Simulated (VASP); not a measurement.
# MgO (P6_3/mmc) in VASP: G0W0 quasiparticle levels with HSE06

Aim: the G0W0 quasiparticle levels of MgO with HSE06.

Everything below comes from runs of VASP 6.6.1. Logs are shortened: lines on timing, memory, paths and dates and some standing lists are left out, and cuts for length are marked.

## Step 1: The cell of the first run

Symmetry: P6_3/mmc, No. 194, hexagonal system. Conventional cell: a = 2.923 Å, b = 2.923 Å, c = 5.092 Å, α = 90.00°, β = 90.00°, γ = 120.00°. Within 2.8 Å of Mg (site symmetry -3m) lie 6 O at 2.11 Å and 2 Mg at 2.55 Å. O (site symmetry -6m2) has 6 Mg at 2.11 Å within 2.8 Å.

## Step 2: G0W0 quasiparticle levels, HSE06

Contents of POSCAR:

```
MgO
1.0
    2.9230552963      0.0000000000      0.0000000000
   -1.4615276482      2.5314401432      0.0000000000
    0.0000000000      0.0000000000      5.0921016484
Mg O
2 2
Direct
    0.0000000000      0.0000000000      0.0000000000
    0.0000000000      0.0000000000      0.5000000000
    0.3333333333      0.6666666667      0.2500000000
    0.6666666667      0.3333333333      0.7500000000
```

Contents of INCAR.step1:

```
SYSTEM = MgO
PREC     = Accurate       ! precision mode
ENCUT    = 500            ! plane-wave cutoff, eV
EDIFF    = 1E-5           ! SCF threshold, eV
ISMEAR   = 0              ! smearing method
SIGMA    = 0.02           ! smearing width, eV
LREAL    = .FALSE.        ! projectors in reciprocal space
LASPH    = .TRUE.         ! aspherical terms in the spheres
NELM     = 80             ! most SCF steps
ALGO     = Normal         ! electronic algorithm
ISIF     = 2              ! what is computed and relaxed
LWAVE    = .TRUE.         ! write WAVECAR
LCHARG   = .FALSE.        ! write CHGCAR
GGA      = PE             ! functional
```

Contents of INCAR.step2:

```
SYSTEM = MgO
PREC     = Accurate       ! precision mode
ENCUT    = 500            ! plane-wave cutoff, eV
EDIFF    = 1E-8           ! SCF threshold, eV
ISMEAR   = 0              ! smearing method
SIGMA    = 0.01           ! smearing width, eV
LREAL    = .FALSE.        ! projectors in reciprocal space
LASPH    = .TRUE.         ! aspherical terms in the spheres
NELM     = 80             ! most SCF steps
ALGO     = Normal         ! electronic algorithm
LWAVE    = .TRUE.         ! write WAVECAR
LCHARG   = .FALSE.        ! write CHGCAR
GGA      = PE             ! functional
LHFCALC  = .TRUE.         ! exact exchange
HFSCREEN = 0.2            ! screening, 1/A
PRECFOCK = Fast         
ISTART   = 1
```

Contents of INCAR.step3:

```
SYSTEM = MgO
PREC     = Accurate       ! precision mode
ENCUT    = 500            ! plane-wave cutoff, eV
EDIFF    = 1E-8           ! SCF threshold, eV
ISMEAR   = 0              ! smearing method
SIGMA    = 0.01           ! smearing width, eV
LREAL    = .FALSE.        ! projectors in reciprocal space
LASPH    = .TRUE.         ! aspherical terms in the spheres
NELM     = 1              ! most SCF steps
ALGO     = Exact          ! electronic algorithm
LWAVE    = .TRUE.         ! write WAVECAR
LCHARG   = .FALSE.        ! write CHGCAR
GGA      = PE             ! functional
LHFCALC  = .TRUE.         ! exact exchange
HFSCREEN = 0.2            ! screening, 1/A
PRECFOCK = Fast         
ISTART   = 1            
NBANDS   = 149            ! bands
LOPTICS  = .TRUE.         ! frequency-dependent dielectric function
```

Contents of INCAR.step4:

```
SYSTEM = MgO
PREC     = Accurate       ! precision mode
ENCUT    = 500            ! plane-wave cutoff, eV
EDIFF    = 1E-8           ! SCF threshold, eV
ISMEAR   = 0              ! smearing method
SIGMA    = 0.01           ! smearing width, eV
LREAL    = .FALSE.        ! projectors in reciprocal space
LASPH    = .TRUE.         ! aspherical terms in the spheres
ALGO     = EVGW0          ! electronic algorithm
LWAVE    = .FALSE.        ! write WAVECAR
LCHARG   = .FALSE.        ! write CHGCAR
GGA      = PE             ! functional
LHFCALC  = .TRUE.         ! exact exchange
HFSCREEN = 0.2            ! screening, 1/A
PRECFOCK = Fast         
ISTART   = 1            
NELMGW   = 1            
NBANDS   = 149            ! bands
ENCUTGW  = 140.0          ! cutoff of the response function
NOMEGA   = 96             ! frequency points
NBANDSGW = 16           
OMEGAMAX = 20
```

Contents of KPOINTS:

```
regular mesh
0
G
  6 6 4
  0 0 0
```

Potentials or basis: VASP PAW PBE potentials, release 64 (Mg_GW, O_GW).

Command:

```sh
cat potpaw_PBE.64/Mg_GW/POTCAR potpaw_PBE.64/O_GW/POTCAR > POTCAR
cp INCAR.step1 INCAR
mpirun -np 1 vasp_std > vasp.out
cp INCAR.step2 INCAR
mpirun -np 1 vasp_std > vasp.out
cp INCAR.step3 INCAR
mpirun -np 1 vasp_std > vasp.out
cp INCAR.step4 INCAR
mpirun -np 1 vasp_std > vasp.out
```

OUTCAR:

```text
SYSTEM = MgO
   PREC = Accurate
   ENCUT = 500
   EDIFF = 1E-8
   ISMEAR = 0
   LREAL = .FALSE.
   LASPH = .TRUE.
   GGA = PE
   LHFCALC = .TRUE.
   HFSCREEN = 0.2
   PRECFOCK = Fast
   ISTART = 1
   NELMGW = 1
   ENCUTGW = 140.0

 ion  position               nearest neighbor table
   1  0.000  0.000  0.000-   3 2.11   4 2.11   3 2.11   4 2.11   4 2.11   3 2.11
   2  0.000  0.000  0.500-   3 2.11   4 2.11   3 2.11   4 2.11   4 2.11   3 2.11
   3  0.333  0.667  0.250-   1 2.11   2 2.11   1 2.11   2 2.11   1 2.11   2 2.11
   4  0.667  0.333  0.750-   1 2.11   2 2.11   1 2.11   2 2.11   1 2.11   2 2.11

  LATTYP: Found a hexagonal cell.
 ALAT       =     2.9230552963
 C/A-ratio  =     1.7420476632

  Lattice vectors:

 A1 = (   2.9230552963,   0.0000000000,   0.0000000000)
 A2 = (  -1.4615276482,   2.5314401432,   0.0000000000)
 A3 = (   0.0000000000,   0.0000000000,   5.0921016484)

Analysis of symmetry for initial positions (statically):
=====================================================================
 Subroutine PRICEL returns:
 Original cell was already a primitive cell.

 Routine SETGRP: Setting up the symmetry group for a
 hexagonal supercell.

 Subroutine GETGRP returns: Found 24 space group operations
 (whereof 12 operations were pure point group operations)
 out of a pool of 24 trial point group operations.

The static configuration has the point symmetry D_3d.
 The point group associated with its full space group is D_6h.

Analysis of symmetry for dynamics (positions and initial velocities):
=====================================================================
 Subroutine PRICEL returns:
 Original cell was already a primitive cell.

 Routine SETGRP: Setting up the symmetry group for a
 hexagonal supercell.

 Subroutine GETGRP returns: Found 24 space group operations
 (whereof 12 operations were pure point group operations)
 out of a pool of 24 trial point group operations.

The dynamic configuration has the point symmetry D_3d.
 The point group associated with its full space group is D_6h.

 Subroutine INISYM returns: Found 24 space group operations
 (whereof 12 operations are pure point group operations),
 and found     1 'primitive' translations

[... 74 lines left out ...]
  0.333333  0.166667  0.500000     12.000000
  0.333333  0.333333  0.500000      2.000000
   k-points           NKPTS =     21   k-points in BZ     NKDIM =    144   number of bands    NBANDS=    149
   number of dos      NEDOS =    301   number of ions     NIONS =      4
   total plane-waves  NPLWV =  23040
   dimension x,y,z NGX =    24 NGY =   24 NGZ =   40
   dimension x,y,z NGXF=    48 NGYF=   48 NGZF=   80
   ions per type =               2   2
   NGX,Y,Z   is equivalent  to a cutoff of  13.65, 13.65, 13.06 a.u.
   NGXF,Y,Z  is equivalent  to a cutoff of  27.30, 27.30, 26.12 a.u.
 SYSTEM =  MgO
   PREC   = accura    normal or accurate (medium, high low for compatibility)
   ISTART =      1    job   : 0-new  1-cont  2-samecut
   ICHARG =      0    charge: 1-file 2-atom 10-const
   ISPIN  =      1    spin polarized calculation?
   LNONCOLLINEAR =      F non collinear calculations
   LSORBIT =      F    spin-orbit coupling
   LASPH  =      T    aspherical Exc in radial PAW
   ENCUT  =  500.0 eV  36.75 Ry    6.06 a.u.   5.33  5.33  9.28*2*pi/ulx,y,z
   NELM   =     60;   NELMIN=  2; NELMDL=  0     # of ELM steps
   EDIFF  = 0.1E-07   stopping-criterion for ELM
   LREAL  =      F    real-space projection
   EDIFFG = 0.1E-06   stopping-criterion for IOM
   NSW    =      0    number of steps for IOM
   IBRION =     -1    ionic relax: 0-MD 1-quasi-New 2-CG
   NFREE  =      0    steps in history (QN), initial steepest desc. (CG)
   ISIF   =      0    stress and relaxation
   ISYM   =      3    0-nonsym 1-usesym 2-fastsym
   POTIM  = 0.5000    time-step for ionic-motion
   TEBEG  =    0.0;   TEEND  =   0.0 temperature during run
   PSTRESS=    0.0 pullay stress
   NELECT =      16.0000    total number of electrons
   NUPDOWN=      -1.0000    fix difference up-down
   EMIN   =  10.00;   EMAX   =-10.00  energy-range for DOS
   EFERMI =   0.00;   METHOD = LEGACY
   ISMEAR =     0;   SIGMA  =   0.01  broadening in eV -4-tet -1-fermi 0-gaus
   EFERMI_NEDOS =   21; number of points for ismear=-14 and -15
   IALGO  =     38    algorithm
   IMIX   =      1    mixing-type and parameters
     AMIX     =   0.40;   BMIX     =  1.00
     AMIX_MAG =   1.60;   BMIX_MAG =  1.00
  volume/ion in A,a.u.               =       9.42        63.57
  Fermi-wavevector in a.u.,A,eV,Ry     =   1.230498  2.325304 20.600925  1.514125
  Thomas-Fermi vector in A             =   2.365344
   LORBIT       =      0    0 simple, 1 ext, 2 COOP (PROOUT), +10 PAW based schemes
   GGA     = PE    functional components
   LHFCALC =     T    Hartree Fock is set to
   PRECFOCK=fast      Normal, Fast or Accurate (Low or Medium for compatibility)
   ENCUT4O =  -1.0   cutoff for four orbital integrals eV
   NKREDX  =     1    reduce k-point grid by
   NKREDY  =     1    reduce k-point grid by
   NKREDZ  =     1    reduce k-point grid by
   AEXX    =    1.0000 exact exchange contribution
   HFSCREEN=    0.0000 screening length (either q_TF or 0.3 A-1)
   HFSCREENC=   0.2000 screening length for correlation (either q_TF or 0.3 A-1)
   ENCUTFOCK=  -1.0 apply spherical cutoff to Coloumb kernel
   IVDW    =     0    specifies the selected vdW correction
   LEPSILON=     F    determine dielectric tensor
   LRPA    =     F    only Hartree local field effects (RPA)
   LRPAFORCE           =     F    calculate RPA forces
   ENCUTGW             = 140.0    cutoff for response function in eV
   ENCUTGWSOFT         = 112.0    soft cutoff for Coulomb kernel in GW response function in eV
   ENCUTLF             =  -1.0    cutoff for local field effects
   NELMGW              =     1    number of iterations in solving QP/BSE equation
   NELMHF              =     1    number of iterations in the inner HF iteration
   NKREDLFX            =     1    NKREDLFY  =   1   NKREDLFZ  =   1
 non-spin polarized calculation
 Gauss-broadening in eV      SIGMA  =   0.01
  energy-cutoff  :      500.00
  volume of cell :       37.68
 maximum number of plane-waves:       991
 NGX is ok and might be reduce to    24
 maximum number of plane-waves:       150

 QP shifts <psi_nk| G(iteration)W_0 |psi_nk>: iteration 1
 for sc-GW calculations column KS-energies equals QP-energies in previous step
 and V_xc(KS)=  KS-energies - (<T + V_ion + V_H > + <T+V_H+V_ion>^1  + <V_x>^1)

 k-point   1 :       0.0000    0.0000    0.0000
  band No.  KS-energies  QP-energies   sigma(KS)   V_xc(KS)     V^pw_x(r,r')   Z            occupation Imag(sigma)

      1     -16.9121     -17.4649     -21.8749     -21.1184     -30.0222       0.7307       2.0000       0.9783
      2     -15.7601     -16.2591     -22.8770     -22.2144     -31.0032       0.7531       2.0000       0.9381
      3      -3.2160      -4.1688     -17.5117     -16.3157     -21.3419       0.7966       2.0000       0.0583
      4       1.4616       0.9036     -21.2207     -20.5346     -24.9515       0.8133       2.0000       0.0374
      5       1.4616       0.9036     -21.2207     -20.5346     -24.9515       0.8133       2.0000       0.0374
      6       1.5314       0.9693     -21.3613     -20.6734     -24.9261       0.8172       2.0000       0.0340
[... 395 lines left out ...]
      2     -15.2966     -15.7370     -23.2103     -22.6294     -31.3589       0.7580       2.0000       0.9224
      3      -1.7689      -2.6560     -18.4420     -17.3385     -22.2317       0.8039       2.0000       0.0493
      4      -1.7689      -2.6560     -18.4420     -17.3385     -22.2317       0.8039       2.0000       0.0493
      5      -1.1906      -1.9959     -18.9317     -17.9317     -22.7386       0.8053       2.0000       0.0487
      6      -1.1906      -1.9959     -18.9317     -17.9317     -22.7386       0.8053       2.0000       0.0487
[... 8 lines left out ...]
     15      19.9341      21.0171      -7.3103      -8.5893      -2.9894       0.8467       0.0000      -0.0609
     16      19.9341      21.0171      -7.3103      -8.5893      -2.9894       0.8467       0.0000      -0.0609
```

It took 43 min on 1 thread of AMD EPYC 9R45 (Zen 5), shared host; peak memory 1 GiB.

What came out:

```
Quasiparticle gap                                   : 7.76 eV
Least direct quasiparticle gap                      : 7.76 eV
Band gap of the starting levels on the mesh         : 6.19 eV
Least direct gap of the starting levels on the mesh : 6.19 eV
```

Caveat: the k points lie up to 0.41 Å⁻¹ apart; bands, screening cutoff and mesh are small and nothing is extrapolated, so the quasiparticle values aren't converged.
